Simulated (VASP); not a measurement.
# Ti2Al2S in VASP: single point with LDA

Aim: the single point of Ti2Al2S with LDA.

Program: VASP 6.6.1. These are calculated values, not measurements. Logs are shortened: lines on timing, memory, paths and dates and some standing lists are left out, and cuts for length are marked.

### 1 The cell of the first run

The cell holds a slab with vacuum, 5 atoms: a = 3.018 Å, b = 3.018 Å, c = 19.527 Å, α = 90.00°, β = 90.00°, γ = 90.00°.

### 2 Single point, LDA

INCAR

```
SYSTEM = Ti2Al2S
PREC = Accurate
ENCUT = 400
EDIFF = 1E-6
ISMEAR = 0
SIGMA = 0.1
LREAL = .FALSE.
LASPH = .TRUE.
NELM = 120
ALGO = Normal
ISIF = 2
LWAVE = .FALSE.
LCHARG = .TRUE.
LDIPOL = .TRUE.
IDIPOL = 3
DIPOL = 0.5 0.5 0.488
LELF = .TRUE.
LVHAR = .TRUE.
LVACPOTAV = .TRUE.
NBANDS = 26
GGA_COMPAT = .FALSE.
NELMDL = -8
```

KPOINTS

```
regular mesh
0
G
  6 6 1
  0 0 0
```

POSCAR

```
Ti2Al2S
1.0
    3.0180000000      0.0000000000      0.0000000000
    0.0000000000      3.0180000000      0.0000000000
    0.0000000000      0.0000000000     19.5270000000
Ti Al S
2 2 1
Direct
    0.5000000000      0.5000000000      0.4024683771
    0.5000000000      0.5000000000      0.5570236083
    0.0000000000      0.0000000000      0.3251907615
    0.0000000000      0.0000000000      0.4797459927
    0.5000000000      0.5000000000      0.6748092385
```

Potentials or basis: VASP PAW LDA potentials, release 64 (Ti_sv, Al, S).

The run is started by

```sh
cat potpaw_LDA.64/Ti_sv/POTCAR potpaw_LDA.64/Al/POTCAR potpaw_LDA.64/S/POTCAR > POTCAR
mpirun -np 1 vasp_std > vasp.out
```

OUTCAR:

```text
SYSTEM = Ti2Al2S
   PREC = Accurate
   ENCUT = 400
   EDIFF = 1E-6
   ISMEAR = 0
   LREAL = .FALSE.
   LASPH = .TRUE.
   NELM = 120
   ISIF = 2
   NELMDL = -8

 ion  position               nearest neighbor table
   1  0.500  0.500  0.402-   3 2.61   4 2.61   3 2.61   4 2.61   3 2.61   4 2.61   3 2.61   4 2.61

   2  0.500  0.500  0.557-   5 2.30   4 2.61   4 2.61   4 2.61   4 2.61
   3  0.000  0.000  0.325-   1 2.61   1 2.61   1 2.61   1 2.61   4 3.02
   4  0.000  0.000  0.480-   2 2.61   2 2.61   2 2.61   2 2.61   1 2.61   1 2.61   1 2.61   1 2.61
                             3 3.02
   5  0.500  0.500  0.675-   2 2.30

  LATTYP: Found a simple tetragonal cell.
 ALAT       =     3.0180000000
 C/A-ratio  =     6.4701789264

  Lattice vectors:

 A1 = (   3.0180000000,   0.0000000000,   0.0000000000)
 A2 = (   0.0000000000,   3.0180000000,   0.0000000000)
 A3 = (   0.0000000000,   0.0000000000,  19.5270000000)

Analysis of symmetry for initial positions (statically):
=====================================================================
 Subroutine PRICEL returns:
 Original cell was already a primitive cell.

 Routine SETGRP: Setting up the symmetry group for a
 simple tetragonal supercell.

 Subroutine GETGRP returns: Found  8 space group operations
 (whereof  8 operations were pure point group operations)
 out of a pool of 16 trial point group operations.

The static configuration has the point symmetry C_4v.

Analysis of symmetry for dynamics (positions and initial velocities):
=====================================================================
 Subroutine PRICEL returns:
 Original cell was already a primitive cell.

 Routine SETGRP: Setting up the symmetry group for a
 simple tetragonal supercell.

 Subroutine GETGRP returns: Found  8 space group operations
 (whereof  8 operations were pure point group operations)
 out of a pool of 16 trial point group operations.

The dynamic configuration has the point symmetry C_4v.

 Subroutine INISYM returns: Found  8 space group operations
 (whereof  8 operations are pure point group operations),
 and found     1 'primitive' translations

----------------------------------------------------------------------------------------

                                     Primitive cell

  volume of cell :     177.8582

  direct lattice vectors                    reciprocal lattice vectors
     3.018000000  0.000000000  0.000000000     0.331345262  0.000000000  0.000000000
     0.000000000  3.018000000  0.000000000     0.000000000  0.331345262  0.000000000
     0.000000000  0.000000000 19.527000000     0.000000000  0.000000000  0.051211144

  length of vectors
     3.018000000  3.018000000 19.527000000     0.331345262  0.331345262  0.051211144

  position of ions in fractional coordinates (direct lattice)
     0.500000000  0.500000000  0.402468377
     0.500000000  0.500000000  0.557023608
     0.000000000  0.000000000  0.325190761
     0.000000000  0.000000000  0.479745993
     0.500000000  0.500000000  0.674809239

  ion indices of the primitive-cell ions
   primitive index   ion index
                 1           1
                 2           2
                 3           3
                 4           4
                 5           5

----------------------------------------------------------------------------------------

 KPOINTS: regular mesh

Automatic generation of k-mesh.
 Grid dimensions read from file:
 generate k-points for:    6    6    1

 Generating k-lattice:

  Cartesian coordinates                     Fractional coordinates (reciprocal lattice)
     0.055224210  0.000000000  0.000000000     0.166666667  0.000000000  0.000000000
     0.000000000  0.055224210  0.000000000     0.000000000  0.166666667  0.000000000
     0.000000000  0.000000000  0.051211144     0.000000000  0.000000000  1.000000000

  Length of vectors
     0.055224210  0.055224210  0.051211144

  Shift w.r.t. Gamma in fractional coordinates (k-lattice)
     0.000000000  0.000000000  0.000000000

 Subroutine IBZKPT returns following result:
 ===========================================

 Found     10 irreducible k-points:

 Following reciprocal coordinates:
            Coordinates               Weight
  0.000000  0.000000  0.000000      1.000000
  0.166667  0.000000  0.000000      4.000000
  0.333333  0.000000  0.000000      4.000000
  0.500000  0.000000  0.000000      2.000000
  0.166667  0.166667  0.000000      4.000000
  0.333333  0.166667  0.000000      8.000000
  0.500000  0.166667  0.000000      4.000000
  0.333333  0.333333  0.000000      4.000000
  0.500000  0.333333  0.000000      4.000000
  0.500000  0.500000  0.000000      1.000000
   k-points           NKPTS =     10   k-points in BZ     NKDIM =     10   number of bands    NBANDS=     26
   number of dos      NEDOS =    301   number of ions     NIONS =      5
   total plane-waves  NPLWV =  51200
   dimension x,y,z NGX =    20 NGY =   20 NGZ =  128
   dimension x,y,z NGXF=    40 NGYF=   40 NGZF=  256
   ions per type =               2   2   1
   NGX,Y,Z   is equivalent  to a cutoff of  11.02, 11.02, 10.90 a.u.
   NGXF,Y,Z  is equivalent  to a cutoff of  22.03, 22.03, 21.79 a.u.
 SYSTEM =  Ti2Al2S
   PREC   = accura    normal or accurate (medium, high low for compatibility)
   ISTART =      0    job   : 0-new  1-cont  2-samecut
   ICHARG =      2    charge: 1-file 2-atom 10-const
   ISPIN  =      1    spin polarized calculation?
   LNONCOLLINEAR =      F non collinear calculations
   LSORBIT =      F    spin-orbit coupling
   LASPH  =      T    aspherical Exc in radial PAW
   ENCUT  =  400.0 eV  29.40 Ry    5.42 a.u.   4.92  4.92 31.84*2*pi/ulx,y,z
   NELM   =    120;   NELMIN=  2; NELMDL= -8     # of ELM steps
   EDIFF  = 0.1E-05   stopping-criterion for ELM
   LREAL  =      F    real-space projection
   EDIFFG = 0.1E-04   stopping-criterion for IOM
   NSW    =      0    number of steps for IOM
   IBRION =     -1    ionic relax: 0-MD 1-quasi-New 2-CG
   NFREE  =      0    steps in history (QN), initial steepest desc. (CG)
   ISIF   =      2    stress and relaxation
   ISYM   =      2    0-nonsym 1-usesym 2-fastsym
   POTIM  = 0.5000    time-step for ionic-motion
   TEBEG  =    0.0;   TEEND  =   0.0 temperature during run
   PSTRESS=    0.0 pullay stress
   NELECT =      36.0000    total number of electrons
   NUPDOWN=      -1.0000    fix difference up-down
   EMIN   =  10.00;   EMAX   =-10.00  energy-range for DOS
   EFERMI =   0.00;   METHOD = LEGACY
   ISMEAR =     0;   SIGMA  =   0.10  broadening in eV -4-tet -1-fermi 0-gaus
   EFERMI_NEDOS =   21; number of points for ismear=-14 and -15
   IALGO  =     38    algorithm
   IMIX   =      4    mixing-type and parameters
     AMIX     =   0.40;   BMIX     =  1.00
     AMIX_MAG =   1.60;   BMIX_MAG =  1.00
  volume/ion in A,a.u.               =      35.57       240.05
  Fermi-wavevector in a.u.,A,eV,Ry     =   0.961209  1.816421 12.570723  0.923922
  Thomas-Fermi vector in A             =   2.090560
   LORBIT       =      0    0 simple, 1 ext, 2 COOP (PROOUT), +10 PAW based schemes
   GGA     = CA    functional components
   LHFCALC =     F    Hartree Fock is set to
   AEXX    =    0.0000 exact exchange contribution
   IVDW    =     0    specifies the selected vdW correction
   LEPSILON=     F    determine dielectric tensor
   LRPA    =     F    only Hartree local field effects (RPA)
 non-spin polarized calculation
 Gauss-broadening in eV      SIGMA  =   0.10
  energy-cutoff  :      400.00
  volume of cell :      177.86
 maximum number of plane-waves:      3268
 NGX is ok and might be reduce to    20

 dipolmoment           0.000000      0.000000     -0.148723 electrons x Angstroem

 number of electron      35.9999976 magnetization

 dipolmoment           0.000000      0.000000      0.155712 electrons x Angstroem

 Free energy of the ion-electron system (eV)
  ---------------------------------------------------
  ext. energy  EPLUGINS =         0.00000000
  ---------------------------------------------------
  free energy    TOTEN  =       -29.95137642 eV

  energy without entropy =      -29.93725655  energy(sigma->0) =      -29.94431649

 E-fermi :   1.0543     XC(G=0):  -5.9290

 val. band max:        0.9795074259   @ k =   0.3333   0.0000   0.0000
 cond. band min:       1.1227019714   @ k =   0.1667   0.0000   0.0000
 fundamental gap:      0.1431945454
 Fermi energy:         1.0542936695

 k-point     1 :       0.0000    0.0000    0.0000
  band No.  band energies     occupation
      1     -55.0667      2.00000
      2     -54.9286      2.00000
      3     -31.8214      2.00000
      4     -31.6641      2.00000
      5     -31.6021      2.00000
      6     -31.6021      2.00000
[... 18 lines left out ...]
     25       3.4441      0.00000
     26       4.4139      0.00000

 k-point     2 :       0.1667    0.0000    0.0000
  band No.  band energies     occupation
      1     -55.0596      2.00000
      2     -54.9209      2.00000
      3     -31.8115      2.00000
      4     -31.6708      2.00000
      5     -31.6564      2.00000
      6     -31.5961      2.00000
[... 18 lines left out ...]
     25       3.4427      0.00000
     26       4.7330      0.00000

 k-point     3 :       0.3333    0.0000    0.0000
  band No.  band energies     occupation
      1     -55.0454      2.00000
      2     -54.9058      2.00000
      3     -31.8081      2.00000
      4     -31.7900      2.00000
      5     -31.6888      2.00000
      6     -31.6408      2.00000
[... 166 lines left out ...]
 k-point     9 :       0.5000    0.3333    0.0000
  band No.  band energies     occupation
      1     -55.0174      2.00000
      2     -54.8759      2.00000
      3     -31.8463      2.00000
      4     -31.7738      2.00000
      5     -31.7549      2.00000
      6     -31.7291      2.00000
[... 18 lines left out ...]
     25       4.3774      0.00000
     26       4.4131      0.00000

 k-point    10 :       0.5000    0.5000    0.0000
  band No.  band energies     occupation
      1     -55.0105      2.00000
      2     -54.8685      2.00000
      3     -31.8371      2.00000
      4     -31.8371      2.00000
      5     -31.7470      2.00000
      6     -31.7180      2.00000
[... 18 lines left out ...]
     25       4.4085      0.00000
     26       4.7640      0.00000

------------------------ aborting loop because EDIFF is reached ----------------------------------------

  FORCE on cell =-STRESS in cart. coord.  units (eV):
  Direction    XX          YY          ZZ          XY          YZ          ZX
  --------------------------------------------------------------------------------------
  -------------------------------------------------------------------------------------
  Total        0.1826403      0.1826403      2.0014413      0.0000000      0.0000000      0.0000000
  in kB        1.6452551      1.6452551     18.0293238      0.0000000      0.0000000      0.0000000
  external PRESSURE =       7.1066113 kB  Pullay stress =       0.0000000 kB

 VOLUME and BASIS-vectors are now :
 -----------------------------------------------------------------------------
  energy-cutoff  :      400.00
  volume of cell :      177.86
      direct lattice vectors                 reciprocal lattice vectors
     3.018000000  0.000000000  0.000000000     0.331345262  0.000000000  0.000000000
     0.000000000  3.018000000  0.000000000     0.000000000  0.331345262  0.000000000
     0.000000000  0.000000000 19.527000000     0.000000000  0.000000000  0.051211144

 POSITION                                       TOTAL-FORCE (eV/Angst)
 -----------------------------------------------------------------------------------
      1.50900      1.50900      7.85900         0.000000     -0.000000     -1.442959
      1.50900      1.50900     10.87700        -0.000000      0.000000      2.596459
      0.00000      0.00000      6.35000        -0.000000     -0.000000     -0.207712
      0.00000      0.00000      9.36800        -0.000000     -0.000000      0.249003
      1.50900      1.50900     13.17700        -0.000000     -0.000000     -1.194791
 -----------------------------------------------------------------------------------
    total drift:                                0.000000      0.000000     -0.000137

  FREE ENERGIE OF THE ION-ELECTRON SYSTEM (eV)
  ---------------------------------------------------
  free  energy   TOTEN  =       -29.9513764229 eV

  energy  without entropy=      -29.9372565546  energy(sigma->0) =      -29.94431649

 vacuum level on the upper side and lower side of the slab         7.313         4.219
```

It took 51 s on 1 thread of Intel Xeon 8481C, shared host; peak memory 0.19 GiB.

What came out:

* Free energy: -29.9514 eV
* Largest force: 2.596 eV/Å
* Band gap on the k mesh: zero (bands 18 and 19 overlap by 0.56 eV)

Forces on the atoms (eV/Å):
```
Ti   0.000  0.000 -1.443
Ti   0.000  0.000  2.596
Al   0.000  0.000 -0.208
Al   0.000  0.000  0.249
S    0.000  0.000 -1.195
```

The gap in the log of VASP goes by the Fermi energy; the results here count the filled bands.